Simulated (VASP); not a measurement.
# HfC (Fm-3m) in VASP: further runs

Runs on HfC. Level: PBE. Tasks: single point.

Everything below comes from runs of VASP 6.6.1. Logs are shortened: lines on timing, memory, paths and dates and some standing lists are left out, and cuts for length are marked.

### 1 The cell of the first run

It takes space group Fm-3m (No. 225, cubic). Conventional cell: a = 4.650 Å, b = 4.650 Å, c = 4.650 Å, α = 90.00°, β = 90.00°, γ = 90.00°. Within 3.1 Å of Hf (site symmetry m-3m) lie 6 C at 2.33 Å. C (site symmetry m-3m) has 6 Hf at 2.33 Å within 3.1 Å.

### 2 Single point, PBE

INCAR

```
SYSTEM = HfC
ALGO = Normal
EDIFF = 1E-6
ENCUT = 600
GGA = PE
GGA_COMPAT = .FALSE.
ISIF = 2
ISMEAR = 0
LASPH = .TRUE.
LCHARG = .FALSE.
LREAL = .FALSE.
LWAVE = .FALSE.
NBANDS = 14
NELM = 120
PREC = Accurate
SIGMA = 0.1
```

KPOINTS

```
k-points
0
G
  10 10 10
  0 0 0
```

POSCAR

```
HfC
1.0
    0.0000000000      2.3250000000      2.3250000000
    2.3250000000      0.0000000000      2.3250000000
    2.3250000000      2.3250000000      0.0000000000
Hf C
1 1
Direct
    0.5000000000      0.5000000000      0.5000000000
    0.0000000000      0.0000000000      0.0000000000
```

Potentials or basis: VASP PAW PBE potentials, release 64 (Hf_pv, C).

The run is started by

```
$ cat potpaw_PBE.64/Hf_pv/POTCAR potpaw_PBE.64/C/POTCAR > POTCAR
$ mpirun -np 1 vasp_std > vasp.out
```

OUTCAR:

```text
SYSTEM = HfC
   EDIFF = 1E-6
   ENCUT = 600
   GGA = PE
   ISIF = 2
   ISMEAR = 0
   LASPH = .TRUE.
   LREAL = .FALSE.
   NELM = 120
   PREC = Accurate

 ion  position               nearest neighbor table
   1  0.500  0.500  0.500-   2 2.33   2 2.33   2 2.33   2 2.33   2 2.33   2 2.33
   2  0.000  0.000  0.000-   1 2.33   1 2.33   1 2.33   1 2.33   1 2.33   1 2.33

  LATTYP: Found a face centered cubic cell.
 ALAT       =     4.6500000000

  Lattice vectors:

 A1 = (   0.0000000000,   2.3250000000,   2.3250000000)
 A2 = (   2.3250000000,   0.0000000000,   2.3250000000)
 A3 = (   2.3250000000,   2.3250000000,   0.0000000000)

Analysis of symmetry for initial positions (statically):
=====================================================================
 Subroutine PRICEL returns:
 Original cell was already a primitive cell.

 Routine SETGRP: Setting up the symmetry group for a
 face centered cubic supercell.

 Subroutine GETGRP returns: Found 48 space group operations
 (whereof 48 operations were pure point group operations)
 out of a pool of 48 trial point group operations.

The static configuration has the point symmetry O_h .

Analysis of symmetry for dynamics (positions and initial velocities):
=====================================================================
 Subroutine PRICEL returns:
 Original cell was already a primitive cell.

 Routine SETGRP: Setting up the symmetry group for a
 face centered cubic supercell.

 Subroutine GETGRP returns: Found 48 space group operations
 (whereof 48 operations were pure point group operations)
 out of a pool of 48 trial point group operations.

The dynamic configuration has the point symmetry O_h .

 Subroutine INISYM returns: Found 48 space group operations
 (whereof 48 operations are pure point group operations),
 and found     1 'primitive' translations

----------------------------------------------------------------------------------------

                                     Primitive cell

  volume of cell :      25.1362

  direct lattice vectors                    reciprocal lattice vectors
     0.000000000  2.325000000  2.325000000    -0.215053763  0.215053763  0.215053763
     2.325000000  0.000000000  2.325000000     0.215053763 -0.215053763  0.215053763
     2.325000000  2.325000000  0.000000000     0.215053763  0.215053763 -0.215053763

  length of vectors
     3.288046533  3.288046533  3.288046533     0.372484045  0.372484045  0.372484045

  position of ions in fractional coordinates (direct lattice)
     0.500000000  0.500000000  0.500000000
     0.000000000  0.000000000  0.000000000

  ion indices of the primitive-cell ions
   primitive index   ion index
                 1           1
                 2           2

----------------------------------------------------------------------------------------

 KPOINTS: k-points

Automatic generation of k-mesh.
 Grid dimensions read from file:
 generate k-points for:   10   10   10

 Generating k-lattice:

  Cartesian coordinates                     Fractional coordinates (reciprocal lattice)
    -0.021505376  0.021505376  0.021505376     0.100000000  0.000000000  0.000000000
     0.021505376 -0.021505376  0.021505376     0.000000000  0.100000000  0.000000000
     0.021505376  0.021505376 -0.021505376     0.000000000  0.000000000  0.100000000

  Length of vectors
     0.037248404  0.037248404  0.037248404

  Shift w.r.t. Gamma in fractional coordinates (k-lattice)
     0.000000000  0.000000000  0.000000000

 Subroutine IBZKPT returns following result:
 ===========================================

 Found     47 irreducible k-points:

 Following reciprocal coordinates:
            Coordinates               Weight
  0.000000  0.000000  0.000000      1.000000
  0.100000  0.000000  0.000000      8.000000
  0.200000  0.000000  0.000000      8.000000
  0.300000  0.000000  0.000000      8.000000
  0.400000  0.000000  0.000000      8.000000
  0.500000  0.000000  0.000000      4.000000
[... 16 lines left out ...]
  0.300000  0.300000  0.000000      6.000000
  0.400000  0.300000  0.000000     24.000000
 [... further k-points ...]
   k-points           NKPTS =     47   k-points in BZ     NKDIM =     47   number of bands    NBANDS=     14
   number of dos      NEDOS =    301   number of ions     NIONS =      2
   total plane-waves  NPLWV =  21952
   dimension x,y,z NGX =    28 NGY =   28 NGZ =   28
   dimension x,y,z NGXF=    56 NGYF=   56 NGZF=   56
   ions per type =               1   1
   NGX,Y,Z   is equivalent  to a cutoff of  14.16, 14.16, 14.16 a.u.
   NGXF,Y,Z  is equivalent  to a cutoff of  28.31, 28.31, 28.31 a.u.
 SYSTEM =  HfC
   PREC   = accura    normal or accurate (medium, high low for compatibility)
   ISTART =      0    job   : 0-new  1-cont  2-samecut
   ICHARG =      2    charge: 1-file 2-atom 10-const
   ISPIN  =      1    spin polarized calculation?
   LNONCOLLINEAR =      F non collinear calculations
   LSORBIT =      F    spin-orbit coupling
   LASPH  =      T    aspherical Exc in radial PAW
   ENCUT  =  600.0 eV  44.10 Ry    6.64 a.u.   6.57  6.57  6.57*2*pi/ulx,y,z
   NELM   =    120;   NELMIN=  2; NELMDL= -5     # of ELM steps
   EDIFF  = 0.1E-05   stopping-criterion for ELM
   LREAL  =      F    real-space projection
   EDIFFG = 0.1E-04   stopping-criterion for IOM
   NSW    =      0    number of steps for IOM
   IBRION =     -1    ionic relax: 0-MD 1-quasi-New 2-CG
   NFREE  =      0    steps in history (QN), initial steepest desc. (CG)
   ISIF   =      2    stress and relaxation
   ISYM   =      2    0-nonsym 1-usesym 2-fastsym
   POTIM  = 0.5000    time-step for ionic-motion
   TEBEG  =    0.0;   TEEND  =   0.0 temperature during run
   PSTRESS=    0.0 pullay stress
   NELECT =      14.0000    total number of electrons
   NUPDOWN=      -1.0000    fix difference up-down
   EMIN   =  10.00;   EMAX   =-10.00  energy-range for DOS
   EFERMI =   0.00;   METHOD = LEGACY
   ISMEAR =     0;   SIGMA  =   0.10  broadening in eV -4-tet -1-fermi 0-gaus
   EFERMI_NEDOS =   21; number of points for ismear=-14 and -15
   IALGO  =     38    algorithm
   IMIX   =      4    mixing-type and parameters
     AMIX     =   0.40;   BMIX     =  1.00
     AMIX_MAG =   1.60;   BMIX_MAG =  1.00
  volume/ion in A,a.u.               =      12.57        84.81
  Fermi-wavevector in a.u.,A,eV,Ry     =   1.346949  2.545365 24.684672  1.814272
  Thomas-Fermi vector in A             =   2.474740
   LORBIT       =      0    0 simple, 1 ext, 2 COOP (PROOUT), +10 PAW based schemes
   GGA     = PE    functional components
   LHFCALC =     F    Hartree Fock is set to
   AEXX    =    0.0000 exact exchange contribution
   IVDW    =     0    specifies the selected vdW correction
   LEPSILON=     F    determine dielectric tensor
   LRPA    =     F    only Hartree local field effects (RPA)
 non-spin polarized calculation
 Gauss-broadening in eV      SIGMA  =   0.10
  energy-cutoff  :      600.00
  volume of cell :       25.14
 maximum number of plane-waves:       869
 NGX is ok and might be reduce to    28

 number of electron      14.0000000 magnetization

 Free energy of the ion-electron system (eV)
  ---------------------------------------------------
  ext. energy  EPLUGINS =         0.00000000
  ---------------------------------------------------
  free energy    TOTEN  =       -21.04485743 eV

  energy without entropy =      -21.04322626  energy(sigma->0) =      -21.04404185

 E-fermi :   5.9885     XC(G=0): -12.2852

 val. band max:        5.9668482038   @ k =   0.1000   0.0000   0.0000
 cond. band min:       6.1060455600   @ k =   0.1000   0.1000   0.0000
 fundamental gap:      0.1391973562
 Fermi energy:         5.9884592592

 k-point     1 :       0.0000    0.0000    0.0000
  band No.  band energies     occupation
      1     -23.6186      2.00000
      2     -23.6186      2.00000
      3     -23.6186      2.00000
      4      -6.3567      2.00000
      5       6.9524      0.00000
      6       6.9524      0.00000
      7       6.9524      0.00000
      8       7.3445      0.00000
      9       7.3445      0.00000
     10       7.3445      0.00000
     11       9.3438      0.00000
     12       9.3438      0.00000
     13      12.7805      0.00000
     14      16.9540      0.00000

 k-point     2 :       0.1000    0.0000    0.0000
  band No.  band energies     occupation
      1     -23.6873      2.00000
      2     -23.6253      2.00000
      3     -23.6253      2.00000
      4      -6.1072      2.00000
      5       5.5845      2.00000
      6       5.9668      1.24011
      7       5.9668      1.24011
      8       7.7518      0.00000
      9       7.7518      0.00000
     10       8.1105      0.00000
     11      10.4413      0.00000
     12      10.4413      0.00000
     13      13.3303      0.00000
     14      17.6475      0.00000

 k-point     3 :       0.2000    0.0000    0.0000
  band No.  band energies     occupation
      1     -23.8626      2.00000
      2     -23.6425      2.00000
      3     -23.6425      2.00000
      4      -5.4089      2.00000
      5       3.8016      2.00000
      6       4.7294      2.00000
      7       4.7294      2.00000
      8       8.4934      0.00000
      9       8.4934      0.00000
     10       8.6480      0.00000
     11      12.4284      0.00000
     12      12.4284      0.00000
     13      14.4813      0.00000
     14      19.2679      0.00000
[... 324 lines left out ...]
 k-point    23 :       0.3000    0.3000    0.0000
  band No.  band energies     occupation
      1     -24.0248      2.00000
      2     -23.7707      2.00000
      3     -23.7707      2.00000
      4      -4.5388      2.00000
      5       2.1577      2.00000
      6       5.0114      2.00000
      7       5.5463      2.00000
      8       5.5463      2.00000
      9      10.5032      0.00000
     10      11.9594      0.00000
     11      11.9594      0.00000
     12      13.3291      0.00000
     13      18.2835      0.00000
     14      19.6395      0.00000

 k-point    24 :       0.4000    0.3000    0.0000
  band No.  band energies     occupation
      1     -24.1085      2.00000
      2     -23.8157      2.00000
      3     -23.7951      2.00000
      4      -4.2726      2.00000
      5       2.2372      2.00000
      6       4.1530      2.00000
      7       5.2413      2.00000
      8       6.1654      0.01232
      9      11.3173      0.00000
     10      12.3360      0.00000
     11      12.4650      0.00000
     12      14.2274      0.00000
     13      17.5388      0.00000
     14      18.6122      0.00000

 [... further k-points ...]

------------------------ aborting loop because EDIFF is reached ----------------------------------------

  FORCE on cell =-STRESS in cart. coord.  units (eV):
  Direction    XX          YY          ZZ          XY          YZ          ZX
  --------------------------------------------------------------------------------------
  -------------------------------------------------------------------------------------
  Total       -0.0814913     -0.0814913     -0.0814913      0.0000000      0.0000000      0.0000000
  in kB       -5.1942500     -5.1942500     -5.1942500      0.0000000      0.0000000      0.0000000
  external PRESSURE =      -5.1942500 kB  Pullay stress =       0.0000000 kB

 VOLUME and BASIS-vectors are now :
 -----------------------------------------------------------------------------
  energy-cutoff  :      600.00
  volume of cell :       25.14
      direct lattice vectors                 reciprocal lattice vectors
     0.000000000  2.325000000  2.325000000    -0.215053763  0.215053763  0.215053763
     2.325000000  0.000000000  2.325000000     0.215053763 -0.215053763  0.215053763
     2.325000000  2.325000000  0.000000000     0.215053763  0.215053763 -0.215053763

 POSITION                                       TOTAL-FORCE (eV/Angst)
 -----------------------------------------------------------------------------------
      2.32500      2.32500      2.32500        -0.000000      0.000000      0.000000
      0.00000      0.00000      0.00000         0.000000     -0.000000     -0.000000
 -----------------------------------------------------------------------------------
    total drift:                                0.000000      0.000000      0.000000

  FREE ENERGIE OF THE ION-ELECTRON SYSTEM (eV)
  ---------------------------------------------------
  free  energy   TOTEN  =       -21.0448574322 eV

  energy  without entropy=      -21.0432262608  energy(sigma->0) =      -21.04404185
```

Run time: 34 s. Hardware: 1 thread of Intel Xeon (Emerald Rapids), shared host; peak memory 0.17 GiB.

Results:

```yaml
Free_energy: -21.0449 eV
Pressure: -0.5 GPa
Band_gap_on_the_k_mesh: zero (bands 7 and 8 overlap by 1.41 eV)
```

Caveat: spin-orbit coupling is left out, which moves the levels of the heavy elements.

### 3 Single point, PBE

INCAR

```
SYSTEM = HfC
PREC = Accurate
ENCUT = 600
EDIFF = 1E-6
ISMEAR = 0
SIGMA = 0.1
LREAL = .FALSE.
LASPH = .TRUE.
NELM = 120
ALGO = Normal
ISIF = 2
LWAVE = .FALSE.
LCHARG = .FALSE.
GGA = PE
NBANDS = 14
GGA_COMPAT = .FALSE.
```

KPOINTS

```
Automatic mesh
0
G
  12 12 12
  0 0 0
```

POSCAR is that of step 2.

Potentials or basis: VASP PAW PBE potentials, release 64 (Hf_pv, C).

The run is started by

```
$ cat potpaw_PBE.64/Hf_pv/POTCAR potpaw_PBE.64/C/POTCAR > POTCAR
$ mpirun -np 1 vasp_std > vasp.out
```

It took 53 s on 1 thread of Intel Xeon 8481C, shared host; peak memory 0.18 GiB.

The run converged. Its results:

```
Free energy            : -21.0478 eV
Pressure               : -0.5 GPa
Band gap on the k mesh : zero (bands 7 and 8 overlap by 1.42 eV)
```

Levels at points of the mesh, in eV from the Fermi level:
```
           k point  band 5  band 6  band 7  band 8  band 9  band 10
(0.00, 0.00, 0.00)    0.98    0.98    0.98    1.37    1.37     1.37
(0.50, 0.00, 0.00)   -6.16   -3.00   -3.00    5.30    5.30     5.76
(0.50, 0.50, 0.00)   -2.61   -1.79   -0.12   -0.12    5.29     6.71
```

Caveat: spin-orbit coupling is left out, which moves the levels of the heavy elements.

### 4 Single point, PBE

INCAR

```
SYSTEM = HfC
PREC = Accurate
ENCUT = 600
EDIFF = 1E-6
ISMEAR = 0
SIGMA = 0.1
LREAL = .False.
LASPH = .True.
NELM = 120
ALGO = Normal
ISIF = 2
LWAVE = .False.
LCHARG = .True.
GGA = PE
LELF = .True.
LVHAR = .True.
NBANDS = 14
GGA_COMPAT = .False.
```

KPOINTS

```
Automatic mesh
0
Gamma
  16 16 16
  0 0 0
```

POSCAR is that of step 3.

The run is started by

```
$ cat potpaw_PBE.64/Hf_pv/POTCAR potpaw_PBE.64/C/POTCAR > POTCAR
$ mpirun -np 1 vasp_std > vasp.out
```

Run time: 80 s. Hardware: 1 thread of Intel Xeon (Emerald Rapids), shared host; peak memory 0.21 GiB.

It converged, with:

* Free energy: -21.0471 eV
* Pressure: -0.5 GPa
* Band gap on the k mesh: zero (bands 7 and 8 overlap by 1.42 eV)

Levels at points of the mesh, in eV from the Fermi level:
```csv
k point,band 5,band 6,band 7,band 8,band 9,band 10
"(0.00, 0.00, 0.00)",1.02,1.02,1.02,1.41,1.41,1.41
"(0.50, 0.00, 0.00)",-6.12,-2.96,-2.96,5.34,5.34,5.80
"(0.50, 0.50, 0.00)",-2.57,-1.75,-0.08,-0.08,5.33,6.76
```

Caveat: spin-orbit coupling is left out, which moves the levels of the heavy elements.

### 5 Overview

| k mesh | gap on the mesh (eV) | pressure (GPa) |
| --- | --- | --- |
| 10 × 10 × 10 | none | -0.5 |
| 12 × 12 × 12 | none | -0.5 |
| 16 × 16 × 16 | none | -0.5 |

Alike in all rows: task single point; level PBE; potentials or basis VASP PAW PBE potentials, release 64 (Hf_pv, C); no spin polarisation; cell as given; cutoff (eV) 600; smearing gaussian 0.1 eV.

Caveats: spin-orbit coupling is left out, which moves the levels of the heavy elements.

Total energies depend on the potentials used, so only differences within one code and one set of settings carry meaning.

The gap in the log of VASP goes by the Fermi energy; the results here count the filled bands.